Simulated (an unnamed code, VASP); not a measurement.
## One calculation of B2N, two programs

```
B N
1.0
    -1.80389    1.80389    3.78833
     1.80389   -1.80389    3.78833
     1.80389    1.80389   -3.78833
B N
4 2
Direct
  0.25777 0.25777 0.51553
  0.25777 0.74223 0.00000
  0.74223 0.25777 0.00000
  0.74223 0.74223 0.48447
  0.64362 0.64362 0.00000
  0.35638 0.35638 0.00000
```

Alike in both runs: functional PBE; k mesh 14 × 14 × 14; occupations gaussian, width 0.1 eV; no spin polarisation.

The unnamed code relaxed the structure, and its values are those at the end. VASP's run is a single point on that final structure, the one shown.

```csv
,VASP,unnamed code
version,VASP 6.6.1,unnamed code
potentials or method,"VASP PAW PBE potentials, release 64 (B_h, N_h)","scalar-relativistic, plane waves, PAW"
plane-wave cutoff (eV),1330,420
valence electrons in the cell,22,22
```

```tsv
	VASP	unnamed code	unnamed code less VASP
gap on the k mesh at the Fermi level (eV)	none	none	-
pressure (GPa)	-0.1	0.0	+0.11
rms of the force components (eV/Å)	0.004	0.000	-0.0036
```

A gap of «none» marks a metal or a gap that the smearing closes.

How long it took:

- unnamed code: 61 s of wall time on 1 thread of an Intel Xeon 6975P-C (Granite Rapids), started by `dft run input.yaml --threads 1 --pin off --max-ram 2560MiB --backend cpu --events-out ev --progress --plain --runs-dir out`.

Each run was timed once on a shared host, so it is rough. The unnamed code's time covers its whole relaxation, of 8 steps. The unnamed code was a development build. These times show the scale of the cost.
